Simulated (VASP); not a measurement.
A run of VASP 6.6.1:

Contents of INCAR:

```
SYSTEM = GaN
  ALGO = Normal
  EDIFF = 1E-6
  ENCUT = 520
  GGA = PE
  ISIF = 2
  ISMEAR = 0
  LASPH = .TRUE.
  LCHARG = .FALSE.
  LREAL = .FALSE.
  LWAVE = .FALSE.
  NBANDS = 26
  NELM = 80
  PREC = Accurate
  SIGMA = 0.05
```

The input KPOINTS:

```
k-points
0
G
  12 12 6
  0 0 0
```

The input POSCAR:

```
GaN
1.0
    3.1799996605      0.0000000000      0.0000000000
   -1.5899998303      2.7539604900      0.0000000000
    0.0000000000      0.0000000000      5.1660000000
Ga N
2 2
Direct
    0.3333333333      0.6666666667     -0.0580720093
    0.6666666667      0.3333333333      0.5000000000
    0.3333333333      0.6666666667      0.3750000000
    0.6666666667      0.3333333333      0.8750000000
```

Potentials or basis: VASP PAW PBE potentials, release 64 (Ga_d, N).

Launch:

```console
$ cat potpaw_PBE.64/Ga_d/POTCAR potpaw_PBE.64/N/POTCAR > POTCAR
$ mpirun -np 1 vasp_std > vasp.out
```

Hardware: 1 thread of AMD EPYC 7R13, on a shared host.

Q: Estimate the wall time of this run.

A: Run time: 3.5 min on 1 thread of AMD EPYC 7R13, with other jobs on the host, peak memory 0.2 GiB. Counts: scf iterations 14, k points 100.
